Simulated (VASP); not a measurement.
# Ga2TeS5 (P3m1) in VASP: further runs

The runs below take Ga2TeS5 through single point, with PBE.

Program: VASP 6.6.1. These are calculated values, not measurements. Logs are shortened: lines on timing, memory, paths and dates and some standing lists are left out, and cuts for length are marked.

### 1 The cell of the first run

The structure is trigonal, space group P3m1 (No. 156). The conventional cell has a = 3.721 Å, b = 3.721 Å, c = 15.910 Å, α = 90.00°, β = 90.00°, γ = 120.00°. Ga (site symmetry 3m) has 4 S at 2.23 to 2.37 Å within 2.9 Å. Within 3.2 Å of Ga (site symmetry 3m) lie 6 S at 2.42 to 2.63 Å. Within 3.5 Å of Te (site symmetry 3m) lie 6 S at 2.67 to 2.68 Å. Within 3.1 Å of S (site symmetry 3m) lie 3 Ga at 2.37 Å. Within 2.9 Å of S (site symmetry 3m) lie 4 Ga at 2.23 to 2.63 Å. S (site symmetry 3m) has 3 Ga at 2.42 Å within 3.2 Å. Within 3.5 Å of S (site symmetry 3m) lie 3 Te at 2.68 Å. Within 3.5 Å of S (site symmetry 3m) lie 3 Te at 2.67 Å.

### 2 Single point, PBE

The input, INCAR:

```
ALGO = Normal
EDIFF = 1E-6
ENCUT = 500
GGA = PE
GGA_COMPAT = F
ISIF = 2
ISMEAR = 0
LASPH = T
LCHARG = F
LREAL = F
LWAVE = F
NBANDS = 41
NELM = 120
PREC = Accurate
SIGMA = 0.1
```

The input, KPOINTS:

```
k-points
0
Gamma
  6 6 1
```

The input, POSCAR:

```
Ga2TeS5
1.0
    3.7205159518      0.0000000000      0.0000000000
   -1.8602579759      3.2220613295      0.0000000000
    0.0000000000      0.0000000000     15.9100813183
Ga Te S
2 1 5
Direct
    0.3333333333      0.6666666667      0.3068728689
    0.6666666667      0.3333333333      0.0720037119
    0.3333333333      0.6666666667      0.6888755713
    0.6666666667      0.3333333333      0.3704402734
    0.3333333333      0.6666666667      0.1669442284
    0.0000000000      0.0000000000      0.0016652440
    0.0000000000      0.0000000000      0.5882970040
    0.6666666667      0.3333333333      0.7889010981
```

Potentials or basis: VASP PAW PBE potentials, release 64 (Ga_d, Te, S).

Command:

```sh
> cat potpaw_PBE.64/Ga_d/POTCAR potpaw_PBE.64/Te/POTCAR potpaw_PBE.64/S/POTCAR > POTCAR
> mpirun -np 1 vasp_std > vasp.out
```

OUTCAR:

```text
EDIFF = 1E-6
   ENCUT = 500
   GGA = PE
   ISIF = 2
   ISMEAR = 0
   LASPH = T
   LREAL = F
   NELM = 120
   PREC = Accurate

 ion  position               nearest neighbor table
   1  0.333  0.667  0.307-   5 2.23   4 2.37   4 2.37   4 2.37
   2  0.667  0.333  0.072-   6 2.42   6 2.42   6 2.42   5 2.63   5 2.63   5 2.63
   3  0.333  0.667  0.689-   8 2.67   8 2.67   8 2.67   7 2.68   7 2.68   7 2.68
   4  0.667  0.333  0.370-   1 2.37   1 2.37   1 2.37
   5  0.333  0.667  0.167-   1 2.23   2 2.63   2 2.63   2 2.63
   6  0.000  0.000  0.002-   2 2.42   2 2.42   2 2.42
   7  0.000  0.000  0.588-   3 2.68   3 2.68   3 2.68
   8  0.667  0.333  0.789-   3 2.67   3 2.67   3 2.67

  LATTYP: Found a hexagonal cell.
 ALAT       =     3.7205159518
 C/A-ratio  =     4.2763104700

  Lattice vectors:

 A1 = (   3.7205159518,   0.0000000000,   0.0000000000)
 A2 = (  -1.8602579759,   3.2220613295,   0.0000000000)
 A3 = (   0.0000000000,   0.0000000000,  15.9100813183)

Analysis of symmetry for initial positions (statically):
=====================================================================
 Subroutine PRICEL returns:
 Original cell was already a primitive cell.

 Routine SETGRP: Setting up the symmetry group for a
 hexagonal supercell.

 Subroutine GETGRP returns: Found  6 space group operations
 (whereof  6 operations were pure point group operations)
 out of a pool of 24 trial point group operations.

The static configuration has the point symmetry C_3v.

Analysis of symmetry for dynamics (positions and initial velocities):
=====================================================================
 Subroutine PRICEL returns:
 Original cell was already a primitive cell.

 Routine SETGRP: Setting up the symmetry group for a
 hexagonal supercell.

 Subroutine GETGRP returns: Found  6 space group operations
 (whereof  6 operations were pure point group operations)
 out of a pool of 24 trial point group operations.

The dynamic configuration has the point symmetry C_3v.

 Subroutine INISYM returns: Found  6 space group operations
 (whereof  6 operations are pure point group operations),
 and found     1 'primitive' translations

----------------------------------------------------------------------------------------

                                     Primitive cell

  volume of cell :     190.7258

  direct lattice vectors                    reciprocal lattice vectors
     3.720515952  0.000000000  0.000000000     0.268779925  0.155180162  0.000000000
    -1.860257976  3.222061329  0.000000000     0.000000000  0.310360325  0.000000000
     0.000000000  0.000000000 15.910081318     0.000000000  0.000000000  0.062853230

  length of vectors
     3.720515952  3.720515952 15.910081318     0.310360325  0.310360325  0.062853230

  position of ions in fractional coordinates (direct lattice)
     0.333333333  0.666666667  0.306872869
     0.666666667  0.333333333  0.072003712
     0.333333333  0.666666667  0.688875571
     0.666666667  0.333333333  0.370440273
     0.333333333  0.666666667  0.166944228
     0.000000000  0.000000000  0.001665244
     0.000000000  0.000000000  0.588297004
     0.666666667  0.333333333  0.788901098

  ion indices of the primitive-cell ions
   primitive index   ion index
                 1           1
                 2           2
                 3           3
                 4           4
                 5           5
                 6           6
                 7           7
                 8           8

----------------------------------------------------------------------------------------

 KPOINTS: k-points

Automatic generation of k-mesh.
 Grid dimensions read from file:
 generate k-points for:    6    6    1

 Generating k-lattice:

  Cartesian coordinates                     Fractional coordinates (reciprocal lattice)
     0.044796654  0.025863360  0.000000000     0.166666667  0.000000000  0.000000000
     0.000000000  0.051726721  0.000000000     0.000000000  0.166666667  0.000000000
     0.000000000  0.000000000  0.062853230     0.000000000  0.000000000  1.000000000

  Length of vectors
     0.051726721  0.051726721  0.062853230

  Shift w.r.t. Gamma in fractional coordinates (k-lattice)
     0.000000000  0.000000000  0.000000000

 Subroutine IBZKPT returns following result:
 ===========================================

 Found      7 irreducible k-points:

 Following reciprocal coordinates:
            Coordinates               Weight
  0.000000  0.000000  0.000000      1.000000
  0.166667  0.000000  0.000000      6.000000
  0.333333  0.000000  0.000000      6.000000
  0.500000  0.000000  0.000000      3.000000
  0.166667  0.166667  0.000000      6.000000
  0.333333  0.166667  0.000000     12.000000
  0.333333  0.333333  0.000000      2.000000
   k-points           NKPTS =      7   k-points in BZ     NKDIM =      7   number of bands    NBANDS=     41
   number of dos      NEDOS =    301   number of ions     NIONS =      8
   total plane-waves  NPLWV =  94080
   dimension x,y,z NGX =    28 NGY =   28 NGZ =  120
   dimension x,y,z NGXF=    56 NGYF=   56 NGZF=  240
   ions per type =               2   1   5
   NGX,Y,Z   is equivalent  to a cutoff of  12.51, 12.51, 12.54 a.u.
   NGXF,Y,Z  is equivalent  to a cutoff of  25.02, 25.02, 25.08 a.u.
 SYSTEM =  unknown system
   PREC   = accura    normal or accurate (medium, high low for compatibility)
   ISTART =      0    job   : 0-new  1-cont  2-samecut
   ICHARG =      2    charge: 1-file 2-atom 10-const
   ISPIN  =      1    spin polarized calculation?
   LNONCOLLINEAR =      F non collinear calculations
   LSORBIT =      F    spin-orbit coupling
   LASPH  =      T    aspherical Exc in radial PAW
   ENCUT  =  500.0 eV  36.75 Ry    6.06 a.u.   6.78  6.78 29.01*2*pi/ulx,y,z
   NELM   =    120;   NELMIN=  2; NELMDL= -5     # of ELM steps
   EDIFF  = 0.1E-05   stopping-criterion for ELM
   LREAL  =      F    real-space projection
   EDIFFG = 0.1E-04   stopping-criterion for IOM
   NSW    =      0    number of steps for IOM
   IBRION =     -1    ionic relax: 0-MD 1-quasi-New 2-CG
   NFREE  =      0    steps in history (QN), initial steepest desc. (CG)
   ISIF   =      2    stress and relaxation
   ISYM   =      2    0-nonsym 1-usesym 2-fastsym
   POTIM  = 0.5000    time-step for ionic-motion
   TEBEG  =    0.0;   TEEND  =   0.0 temperature during run
   PSTRESS=    0.0 pullay stress
   NELECT =      62.0000    total number of electrons
   NUPDOWN=      -1.0000    fix difference up-down
   EMIN   =  10.00;   EMAX   =-10.00  energy-range for DOS
   EFERMI =   0.00;   METHOD = LEGACY
   ISMEAR =     0;   SIGMA  =   0.10  broadening in eV -4-tet -1-fermi 0-gaus
   EFERMI_NEDOS =   21; number of points for ismear=-14 and -15
   IALGO  =     38    algorithm
   IMIX   =      4    mixing-type and parameters
     AMIX     =   0.40;   BMIX     =  1.00
     AMIX_MAG =   1.60;   BMIX_MAG =  1.00
  volume/ion in A,a.u.               =      23.84       160.89
  Fermi-wavevector in a.u.,A,eV,Ry     =   1.125647  2.127165 17.239690  1.267081
  Thomas-Fermi vector in A             =   2.262325
   LORBIT       =      0    0 simple, 1 ext, 2 COOP (PROOUT), +10 PAW based schemes
   GGA     = PE    functional components
   LHFCALC =     F    Hartree Fock is set to
   AEXX    =    0.0000 exact exchange contribution
   IVDW    =     0    specifies the selected vdW correction
   LEPSILON=     F    determine dielectric tensor
   LRPA    =     F    only Hartree local field effects (RPA)
 non-spin polarized calculation
 Gauss-broadening in eV      SIGMA  =   0.10
  energy-cutoff  :      500.00
  volume of cell :      190.73
 maximum number of plane-waves:      4893
 NGX is ok and might be reduce to    28

 number of electron      62.0000007 magnetization

 Free energy of the ion-electron system (eV)
  ---------------------------------------------------
  ext. energy  EPLUGINS =         0.00000000
  ---------------------------------------------------
  free energy    TOTEN  =       -32.17937388 eV

  energy without entropy =      -32.17937388  energy(sigma->0) =      -32.17937388

 E-fermi :   4.1249     XC(G=0):  -9.0690

 val. band max:        3.6525565314   @ k =   0.1667   0.0000   0.0000
 cond. band min:       4.5486917514   @ k =   0.0000   0.0000   0.0000
 fundamental gap:      0.8961352200
 Fermi energy:         4.1249379386

 k-point     1 :       0.0000    0.0000    0.0000
  band No.  band energies     occupation
      1     -11.6471      2.00000
      2     -11.6069      2.00000
      3     -11.5203      2.00000
      4     -11.5203      2.00000
      5     -11.4203      2.00000
      6     -11.4203      2.00000
[... 33 lines left out ...]
     40       9.3335      0.00000
     41       9.3634      0.00000

 k-point     2 :       0.1667    0.0000    0.0000
  band No.  band energies     occupation
      1     -11.6555      2.00000
      2     -11.5586      2.00000
      3     -11.5088      2.00000
      4     -11.4309      2.00000
      5     -11.4200      2.00000
      6     -11.2767      2.00000
[... 33 lines left out ...]
     40       9.2086      0.00000
     41       9.6538      0.00000

 k-point     3 :       0.3333    0.0000    0.0000
  band No.  band energies     occupation
      1     -11.7044      2.00000
      2     -11.5754      2.00000
      3     -11.4885      2.00000
      4     -11.4434      2.00000
      5     -11.4166      2.00000
      6     -10.9129      2.00000
[... 33 lines left out ...]
     40       9.3941      0.00000
     41       9.8909      0.00000

 k-point     4 :       0.5000    0.0000    0.0000
  band No.  band energies     occupation
      1     -11.7322      2.00000
      2     -11.5728      2.00000
      3     -11.4804      2.00000
      4     -11.4485      2.00000
      5     -11.4127      2.00000
      6     -10.9539      2.00000
[... 33 lines left out ...]
     40       9.4565      0.00000
     41       9.7450      0.00000

 k-point     5 :       0.1667    0.1667    0.0000
  band No.  band energies     occupation
      1     -11.6878      2.00000
      2     -11.5757      2.00000
      3     -11.4953      2.00000
      4     -11.4385      2.00000
      5     -11.4201      2.00000
      6     -10.8759      2.00000
[... 33 lines left out ...]
     40       9.4749      0.00000
     41       9.7834      0.00000

 k-point     6 :       0.3333    0.1667    0.0000
  band No.  band energies     occupation
      1     -11.7257      2.00000
      2     -11.5736      2.00000
      3     -11.4856      2.00000
      4     -11.4428      2.00000
      5     -11.4190      2.00000
      6     -10.9242      2.00000
[... 33 lines left out ...]
     40       9.7303      0.00000
     41      10.2017      0.00000

 k-point     7 :       0.3333    0.3333    0.0000
  band No.  band energies     occupation
      1     -11.7326      2.00000
      2     -11.5723      2.00000
      3     -11.4874      2.00000
      4     -11.4336      2.00000
      5     -11.4288      2.00000
      6     -10.9035      2.00000
[... 33 lines left out ...]
     40      10.7245      0.00000
     41      11.1635      0.00000

------------------------ aborting loop because EDIFF is reached ----------------------------------------

  FORCE on cell =-STRESS in cart. coord.  units (eV):
  Direction    XX          YY          ZZ          XY          YZ          ZX
  --------------------------------------------------------------------------------------
  -------------------------------------------------------------------------------------
  Total       -0.2225677     -0.2225677      0.2561464      0.0000000      0.0000000      0.0000000
  in kB       -1.8696628     -1.8696628      2.1517386      0.0000000      0.0000000      0.0000000
  external PRESSURE =      -0.5291957 kB  Pullay stress =       0.0000000 kB

 VOLUME and BASIS-vectors are now :
 -----------------------------------------------------------------------------
  energy-cutoff  :      500.00
  volume of cell :      190.73
      direct lattice vectors                 reciprocal lattice vectors
     3.720515952  0.000000000  0.000000000     0.268779925  0.155180162  0.000000000
    -1.860257976  3.222061329  0.000000000     0.000000000  0.310360325  0.000000000
     0.000000000  0.000000000 15.910081318     0.000000000  0.000000000  0.062853230

 POSITION                                       TOTAL-FORCE (eV/Angst)
 -----------------------------------------------------------------------------------
     -0.00000      2.14804      4.88237         0.000000      0.000000      0.051189
      1.86026      1.07402      1.14558        -0.000000     -0.000000     -0.014509
     -0.00000      2.14804     10.96007         0.000000      0.000000      0.013629
      1.86026      1.07402      5.89373        -0.000000     -0.000000     -0.046276
     -0.00000      2.14804      2.65610         0.000000      0.000000      0.021023
      0.00000      0.00000      0.02649         0.000000      0.000000     -0.008108
      0.00000      0.00000      9.35985         0.000000      0.000000      0.047694
      1.86026      1.07402     12.55148         0.000000      0.000000     -0.064641
 -----------------------------------------------------------------------------------
    total drift:                                0.000000     -0.000000      0.000680

  FREE ENERGIE OF THE ION-ELECTRON SYSTEM (eV)
  ---------------------------------------------------
  free  energy   TOTEN  =       -32.1793738834 eV

  energy  without entropy=      -32.1793738834  energy(sigma->0) =      -32.17937388
```

It took 88 s on 1 thread of Intel Xeon 8481C, shared host; peak memory 0.31 GiB.

What came out:

```
Free energy            : -32.1794 eV
Pressure               : -0.1 GPa
Largest force          : 0.065 eV/Å
Band gap on the k mesh : 0.90 eV (least direct gap 1.45 eV)
```

Forces on the atoms (eV/Å):
```
Ga   0.000  0.000  0.051
Ga   0.000  0.000 -0.015
Te   0.000  0.000  0.014
S    0.000  0.000 -0.046
S    0.000  0.000  0.021
S    0.000  0.000 -0.008
S    0.000  0.000  0.048
S    0.000  0.000 -0.065
```

Levels at points of the mesh, in eV from the valence-band top:
| k point | band 27 | band 28 | band 29 | band 30 | band 31 | band 32 | band 33 | band 34 | band 35 | band 36 |
| --- | --- | --- | --- | --- | --- | --- | --- | --- | --- | --- |
| (0.00, 0.00, 0.00) | -0.82 | -0.82 | -0.70 | -0.70 | -0.66 | 0.90 | 1.23 | 1.67 | 1.67 | 2.24 |
| (0.50, 0.00, 0.00) | -1.87 | -1.40 | -1.30 | -0.93 | -0.64 | 1.34 | 1.91 | 2.04 | 2.83 | 2.93 |

Caveat: spin-orbit coupling is left out, which moves the levels of the heavy elements; this functional lacks dispersion, which binds layers or chains, so the pressure and a relaxed spacing across them are unreliable. A k mesh can miss the band edges.

[end of part 1 of 2]
